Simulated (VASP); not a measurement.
# Ti (Fm-3m) in VASP: further runs

Runs on Ti. Level: PBE. Tasks: single point.

Program: VASP 6.6.1. These are calculated values, not measurements. Logs are shortened: lines on timing, memory, paths and dates and some standing lists are left out, and cuts for length are marked.

### 1 The cell of the first run

It takes space group Fm-3m (No. 225, cubic). The conventional cell has a = 4.193 Å, b = 4.193 Å, c = 4.193 Å, α = 90.00°, β = 90.00°, γ = 90.00°. Ti (site symmetry m-3m) has 12 Ti at 2.96 Å within 3.9 Å.

This isn't the form of Ti at room conditions, which is hcp.

### 2 Single point, PBE, collinear spin (18.42 Å³/atom)

INCAR

```
SYSTEM = Ti
PREC = Accurate
ENCUT = 520
EDIFF = 1E-7
ISMEAR = 0
SIGMA = 0.15
LREAL = .FALSE.
LASPH = .TRUE.
NELM = 150
ALGO = Normal
ISIF = 2
LWAVE = .FALSE.
LCHARG = .FALSE.
ISPIN = 2
MAGMOM = 0.125
LORBIT = 11
NUPDOWN = 0.125
LMAXMIX = 4
GGA = PE
NBANDS = 16
```

KPOINTS

```
regular mesh
0
G
  20 20 20
  0 0 0
```

POSCAR

```
Ti
1.0
    0.0000000000      2.0962897449      2.0962897449
    2.0962897449      0.0000000000      2.0962897449
    2.0962897449      2.0962897449      0.0000000000
Ti
1
Direct
    0.0000000000      0.0000000000      0.0000000000
```

Potentials or basis: VASP PAW PBE potentials, release 64 (Ti_sv).

Started as:

```
> cat potpaw_PBE.64/Ti_sv/POTCAR > POTCAR
> mpirun -np 1 vasp_std > vasp.out
```

OUTCAR:

```text
SYSTEM = Ti
   PREC = Accurate
   ENCUT = 520
   EDIFF = 1E-7
   ISMEAR = 0
   LREAL = .FALSE.
   LASPH = .TRUE.
   NELM = 150
   ISIF = 2
   ISPIN = 2
   LORBIT = 11
   NUPDOWN = 0.125
   GGA = PE

 ion  position               nearest neighbor table
   1  0.000  0.000  0.000-

  LATTYP: Found a face centered cubic cell.
 ALAT       =     4.1925794898

  Lattice vectors:

 A1 = (   0.0000000000,   2.0962897449,   2.0962897449)
 A2 = (   2.0962897449,   0.0000000000,   2.0962897449)
 A3 = (   2.0962897449,   2.0962897449,   0.0000000000)

Analysis of symmetry for initial positions (statically):
=====================================================================
 Subroutine PRICEL returns:
 Original cell was already a primitive cell.

 Routine SETGRP: Setting up the symmetry group for a
 face centered cubic supercell.

 Subroutine GETGRP returns: Found 48 space group operations
 (whereof 48 operations were pure point group operations)
 out of a pool of 48 trial point group operations.

The static configuration has the point symmetry O_h .

Analysis of symmetry for dynamics (positions and initial velocities):
=====================================================================
 Subroutine PRICEL returns:
 Original cell was already a primitive cell.

 Routine SETGRP: Setting up the symmetry group for a
 face centered cubic supercell.

 Subroutine GETGRP returns: Found 48 space group operations
 (whereof 48 operations were pure point group operations)
 out of a pool of 48 trial point group operations.

The dynamic configuration has the point symmetry O_h .

Analysis of structural, dynamic, and magnetic symmetry:
=====================================================================
 Subroutine PRICEL returns:
 Original cell was already a primitive cell.

 Routine SETGRP: Setting up the symmetry group for a
 face centered cubic supercell.

 Subroutine GETGRP returns: Found 48 space group operations
 (whereof 48 operations were pure point group operations)
 out of a pool of 48 trial point group operations.

The overall configuration has the point symmetry O_h .

 Subroutine INISYM returns: Found 48 space group operations
 (whereof 48 operations are pure point group operations),
 and found     1 'primitive' translations

----------------------------------------------------------------------------------------

                                     Primitive cell

  volume of cell :      18.4240

  direct lattice vectors                    reciprocal lattice vectors
     0.000000000  2.096289745  2.096289745    -0.238516646  0.238516646  0.238516646
     2.096289745  0.000000000  2.096289745     0.238516646 -0.238516646  0.238516646
     2.096289745  2.096289745  0.000000000     0.238516646  0.238516646 -0.238516646

  length of vectors
     2.964601388  2.964601388  2.964601388     0.413122950  0.413122950  0.413122950

  position of ions in fractional coordinates (direct lattice)
     0.000000000  0.000000000  0.000000000

  ion indices of the primitive-cell ions
   primitive index   ion index
                 1           1

----------------------------------------------------------------------------------------

 KPOINTS: regular mesh

Automatic generation of k-mesh.
 Grid dimensions read from file:
 generate k-points for:   20   20   20

 Generating k-lattice:

  Cartesian coordinates                     Fractional coordinates (reciprocal lattice)
    -0.011925832  0.011925832  0.011925832     0.050000000  0.000000000  0.000000000
     0.011925832 -0.011925832  0.011925832     0.000000000  0.050000000  0.000000000
     0.011925832  0.011925832 -0.011925832     0.000000000  0.000000000  0.050000000

  Length of vectors
     0.020656148  0.020656148  0.020656148

  Shift w.r.t. Gamma in fractional coordinates (k-lattice)
     0.000000000  0.000000000  0.000000000

 Subroutine IBZKPT returns following result:
 ===========================================

 Found    256 irreducible k-points:

 Following reciprocal coordinates:
            Coordinates               Weight
  0.000000  0.000000  0.000000      1.000000
  0.050000  0.000000  0.000000      8.000000
  0.100000  0.000000  0.000000      8.000000
  0.150000  0.000000  0.000000      8.000000
  0.200000  0.000000  0.000000      8.000000
  0.250000  0.000000  0.000000      8.000000
[... 16 lines left out ...]
 -0.400000  0.050000  0.000000     24.000000
 -0.350000  0.050000  0.000000     24.000000
 [... further k-points ...]
   k-points           NKPTS =    256   k-points in BZ     NKDIM =    256   number of bands    NBANDS=     16
   number of dos      NEDOS =    301   number of ions     NIONS =      1
   total plane-waves  NPLWV =  13824
   dimension x,y,z NGX =    24 NGY =   24 NGZ =   24
   dimension x,y,z NGXF=    48 NGYF=   48 NGZF=   48
   ions per type =               1
   NGX,Y,Z   is equivalent  to a cutoff of  13.46, 13.46, 13.46 a.u.
   NGXF,Y,Z  is equivalent  to a cutoff of  26.92, 26.92, 26.92 a.u.
 SYSTEM =  Ti
   PREC   = accura    normal or accurate (medium, high low for compatibility)
   ISTART =      0    job   : 0-new  1-cont  2-samecut
   ICHARG =      2    charge: 1-file 2-atom 10-const
   ISPIN  =      2    spin polarized calculation?
   LNONCOLLINEAR =      F non collinear calculations
   LSORBIT =      F    spin-orbit coupling
   LASPH  =      T    aspherical Exc in radial PAW
   ENCUT  =  520.0 eV  38.22 Ry    6.18 a.u.   5.51  5.51  5.51*2*pi/ulx,y,z
   NELM   =    150;   NELMIN=  2; NELMDL= -5     # of ELM steps
   EDIFF  = 0.1E-06   stopping-criterion for ELM
   LREAL  =      F    real-space projection
   EDIFFG = 0.1E-05   stopping-criterion for IOM
   NSW    =      0    number of steps for IOM
   IBRION =     -1    ionic relax: 0-MD 1-quasi-New 2-CG
   NFREE  =      0    steps in history (QN), initial steepest desc. (CG)
   ISIF   =      2    stress and relaxation
   ISYM   =      2    0-nonsym 1-usesym 2-fastsym
   POTIM  = 0.5000    time-step for ionic-motion
   TEBEG  =    0.0;   TEEND  =   0.0 temperature during run
   PSTRESS=    0.0 pullay stress
   NELECT =      12.0000    total number of electrons
   NUPDOWN=       0.1250    fix difference up-down
   EMIN   =  10.00;   EMAX   =-10.00  energy-range for DOS
   EFERMI =   0.00;   METHOD = LEGACY
   ISMEAR =     0;   SIGMA  =   0.15  broadening in eV -4-tet -1-fermi 0-gaus
   EFERMI_NEDOS =   21; number of points for ismear=-14 and -15
   IALGO  =     38    algorithm
   IMIX   =      4    mixing-type and parameters
     AMIX     =   0.40;   BMIX     =  1.00
     AMIX_MAG =   1.60;   BMIX_MAG =  1.00
  volume/ion in A,a.u.               =      18.42       124.33
  Fermi-wavevector in a.u.,A,eV,Ry     =   1.419081  2.681675 27.399299  2.013792
  Thomas-Fermi vector in A             =   2.540139
   LORBIT       =     11    0 simple, 1 ext, 2 COOP (PROOUT), +10 PAW based schemes
   GGA     = PE    functional components
   LHFCALC =     F    Hartree Fock is set to
   AEXX    =    0.0000 exact exchange contribution
   IVDW    =     0    specifies the selected vdW correction
   LEPSILON=     F    determine dielectric tensor
   LRPA    =     F    only Hartree local field effects (RPA)
 spin polarized calculation
 Gauss-broadening in eV      SIGMA  =   0.15
  energy-cutoff  :      520.00
  volume of cell :       18.42
 maximum number of plane-waves:       531
 NGX is ok and might be reduce to    24

 number of electron      11.9999997 magnetization       0.1250000

 Free energy of the ion-electron system (eV)
  ---------------------------------------------------
  ext. energy  EPLUGINS =         0.00000000
  ---------------------------------------------------
  free energy    TOTEN  =        -7.76645670 eV

  energy without entropy =       -7.74556287  energy(sigma->0) =       -7.75600978

 E-fermi :   7.5880     XC(G=0): -11.2239

 val. band max:        7.6273484771   @ k =  -0.3500   0.3000   0.0000
 cond. band min:       7.5901806100   @ k =  -0.4500   0.3000   0.1500
 fundamental gap:     -0.0371678671
 Fermi energy:         7.6299439819

 spin component 1

 k-point     1 :       0.0000    0.0000    0.0000
  band No.  band energies     occupation
      1     -49.2431      1.00000
      2     -25.1635      1.00000
      3     -25.1635      1.00000
      4     -25.1635      1.00000
      5       1.6130      1.00000
      6       8.3959      0.00000
[... 8 lines left out ...]
     15      30.3756      0.00000
     16      31.1511      0.00000

 k-point     2 :       0.0500    0.0000    0.0000
  band No.  band energies     occupation
      1     -49.2408      1.00000
      2     -25.1774      1.00000
      3     -25.1653      1.00000
      4     -25.1653      1.00000
      5       1.6898      1.00000
      6       8.3495      0.00000
[... 8 lines left out ...]
     15      30.6126      0.00000
     16      31.1389      0.00000
[... 387 lines left out ...]
      5       4.9768      1.00000
      6       7.7292      0.17461
[... 8 lines left out ...]
     15      28.9210      0.00000
     16      29.3301      0.00000

 k-point    24 :      -0.3500    0.0500    0.0000
  band No.  band energies     occupation
      1     -49.1624      1.00000
      2     -25.6212      1.00000
      3     -25.2381      1.00000
      4     -25.2200      1.00000
      5       4.6487      1.00000
      6       7.5541      0.76281
[... 8 lines left out ...]
     15      28.7871      0.00000
     16      29.3186      0.00000

 [... further k-points ...]

 spin component 2

 k-point     1 :       0.0000    0.0000    0.0000
  band No.  band energies     occupation
      1     -49.1697      1.00000
      2     -25.0904      1.00000
      3     -25.0904      1.00000
      4     -25.0904      1.00000
      5       1.7049      1.00000
      6       8.4915      0.00000
[... 8 lines left out ...]
     15      30.4353      0.00000
     16      31.2573      0.00000

 k-point     2 :       0.0500    0.0000    0.0000
  band No.  band energies     occupation
      1     -49.1674      1.00000
      2     -25.1043      1.00000
      3     -25.0922      1.00000
      4     -25.0922      1.00000
      5       1.7817      1.00000
      6       8.4453      0.00000
[... 8 lines left out ...]
     15      30.6891      0.00000
     16      31.2447      0.00000
[... 387 lines left out ...]
      5       5.0774      1.00000
      6       7.8143      0.01643
[... 8 lines left out ...]
     15      28.9986      0.00000
     16      29.4126      0.00000

 k-point    24 :      -0.3500    0.0500    0.0000
  band No.  band energies     occupation
      1     -49.0890      1.00000
      2     -25.5473      1.00000
      3     -25.1648      1.00000
      4     -25.1468      1.00000
      5       4.7461      1.00000
      6       7.6454      0.29409
[... 8 lines left out ...]
     15      28.8625      0.00000
     16      29.4043      0.00000

 [... further k-points ...]
[... 5 lines left out ...]
  --------------------------------------------------------------------------------------
  -------------------------------------------------------------------------------------
  Total       -0.6610581     -0.6610581     -0.6610581     -0.0000000     -0.0000000      0.0000000
  in kB      -57.4865587    -57.4865587    -57.4865587     -0.0000000     -0.0000000      0.0000000
  external PRESSURE =     -57.4865587 kB  Pullay stress =       0.0000000 kB

 VOLUME and BASIS-vectors are now :
 -----------------------------------------------------------------------------
  energy-cutoff  :      520.00
  volume of cell :       18.42
      direct lattice vectors                 reciprocal lattice vectors
     0.000000000  2.096289745  2.096289745    -0.238516646  0.238516646  0.238516646
     2.096289745  0.000000000  2.096289745     0.238516646 -0.238516646  0.238516646
     2.096289745  2.096289745  0.000000000     0.238516646  0.238516646 -0.238516646

 POSITION                                       TOTAL-FORCE (eV/Angst)
 -----------------------------------------------------------------------------------
      0.00000      0.00000      0.00000        -0.000000      0.000000     -0.000000
 -----------------------------------------------------------------------------------
    total drift:                                0.000000      0.000000      0.000000

  FREE ENERGIE OF THE ION-ELECTRON SYSTEM (eV)
  ---------------------------------------------------
  free  energy   TOTEN  =        -7.7664566958 eV

  energy  without entropy=       -7.7455628658  energy(sigma->0) =       -7.75600978

 total charge

# of ion       s       p       d       tot
------------------------------------------
    1        2.235   6.108   1.846  10.190

 magnetization (x)

# of ion       s       p       d       tot
------------------------------------------
    1        0.001   0.008   0.074   0.083
```

It took 82 s on 1 thread of Intel Xeon 6975P-C (Granite Rapids), shared host; peak memory 0.23 GiB.

Results:

```yaml
Free_energy: -7.7665 eV
Pressure: -5.7 GPa
Net_moment: 0.12 μB per cell
Site_moments: Ti +0.08 μB
Valence_electrons_inside_the_program's_atomic_spheres: Ti 10.19
```

Caveat: the cell stands under tension; the total moment is fixed, so each spin has its own Fermi level and the state may be an excited one.

[end of part 1 of 2]
